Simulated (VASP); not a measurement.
Input of a VASP 6.6.1 run:

Contents of INCAR:

```
SYSTEM = RaSi
PREC = Accurate ; ENCUT = 500
EDIFF = 1E-6 ; ISMEAR = 0
SIGMA = 0.05 ; LREAL = .FALSE.
LASPH = .TRUE. ; NELM = 120
ALGO = Normal ; ISIF = 2
LWAVE = .FALSE. ; LCHARG = .FALSE.
GGA = PE ; NBANDS = 14
GGA_COMPAT = .FALSE.
```

KPOINTS

```
Automatic mesh
0
G
  8 8 8
  0 0 0
```

The input POSCAR:

```
RaSi
1.0
    4.2555719392      0.0000000000      0.0000000000
    0.0000000000      4.2555719392      0.0000000000
    0.0000000000      0.0000000000      4.2555719392
Ra Si
1 1
Direct
    0.0000000000      0.0000000000      0.0000000000
    0.5000000000      0.5000000000      0.5000000000
```

Potentials or basis: VASP PAW PBE potentials, release 64 (Ra_sv, Si).

Command:

```sh
$ cat potpaw_PBE.64/Ra_sv/POTCAR potpaw_PBE.64/Si/POTCAR > POTCAR
$ mpirun -np 1 vasp_std > vasp.out
```

**Question.** Predict the band gap on the k mesh.

**Answer.** Zero (bands 7 and 8 overlap by 2.85 eV).

**Question.** Estimate the pressure.

**Answer.** -2.2 GPa.

Caveat: spin-orbit coupling is left out, which moves the levels of the heavy elements.

Timing: the PBE single point behind this (2 atoms in its input) needed 38 s of wall time on one MPI rank of Intel Xeon 8259CL. The host was shared with other jobs, which can slow a run.
